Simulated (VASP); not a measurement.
Write the native input for VASP 6.6.1 that does the following.

```
Task                   : single point
Functional             : r2SCAN
Potentials or basis    : VASP PAW PBE potentials, release 64 (Al, Sc_sv, N)
Cutoff                 : 660 eV
k mesh                 : 6 × 6 × 2
Occupations            : gaussian, width 0.01 eV
Spin                   : no spin polarisation
Dipole correction      : no
Further INCAR settings : ALGO = Normal; EDIFF = 1e-06; NBANDS = 20
```

Crystal: ScAlN2.

```
Al Sc N
1.0
     3.32230    0.00000    0.00000
    -1.66115    2.87719    0.00000
     0.00000    0.00000    5.16664
Al Sc N
1 1 2
Direct
  0.33333 0.66667 0.99899
  0.66667 0.33333 0.48570
  0.33333 0.66667 0.36206
  0.66667 0.33333 0.90325
```

One way to write it, as run:

POSCAR

```
ScAlN2
1.0
    3.3222976074      0.0000000000      0.0000000000
   -1.6611488037      2.8771941269      0.0000000000
    0.0000000000      0.0000000000      5.1666431235
Al Sc N
1 1 2
Direct
    0.3333333333      0.6666666667     -0.0010057897
    0.6666666667      0.3333333333      0.4856997081
    0.3333333333      0.6666666667      0.3620601101
    0.6666666667      0.3333333333      0.9032459716
```

INCAR.step1

```
SYSTEM = ScAlN2
PREC = Accurate
ENCUT = 660
ISMEAR = 0
SIGMA = 0.01
LREAL = .FALSE.
LASPH = .TRUE.
NELM = 120
NBANDS = 20
GGA = PE
ALGO = Normal
EDIFF = 1E-5
LWAVE = .TRUE.
LCHARG = .FALSE.
GGA_COMPAT = .FALSE.
```

INCAR.step2

```
SYSTEM = ScAlN2
PREC = Accurate
ENCUT = 660
EDIFF = 1E-6
ISMEAR = 0
SIGMA = 0.01
LREAL = .FALSE.
LASPH = .TRUE.
NELM = 120
ALGO = Normal
ISIF = 2
LWAVE = .FALSE.
LCHARG = .FALSE.
METAGGA = R2SCAN
LMIXTAU = .TRUE.
NBANDS = 20
ISTART = 1
GGA_COMPAT = .FALSE.
```

KPOINTS

```
Automatic mesh
0
G
  6 6 2
  0 0 0
```

Potentials or basis: VASP PAW PBE potentials, release 64 (Al, Sc_sv, N).

Launch:

```sh
$ cat potpaw_PBE.64/Al/POTCAR potpaw_PBE.64/Sc_sv/POTCAR potpaw_PBE.64/N/POTCAR > POTCAR
$ cp INCAR.step1 INCAR
$ mpirun -np 1 vasp_std > vasp.out
$ cp INCAR.step2 INCAR
$ mpirun -np 1 vasp_std > vasp.out
```

Results of the run:

| Property | Result |
| --- | --- |
| Pressure | 0.9 GPa |
| Largest force | 0.154 eV/Å |
| Band gap on the k mesh | 3.59 eV |

Caveat: the k points lie up to 0.61 Å⁻¹ apart; the PAW data sets were made with another functional, which shifts forces and pressure a little.

It took 69 s on 1 thread of AMD EPYC 7R13 Processor (Zen 3), with other jobs on the host, peak memory 0.17 GiB.
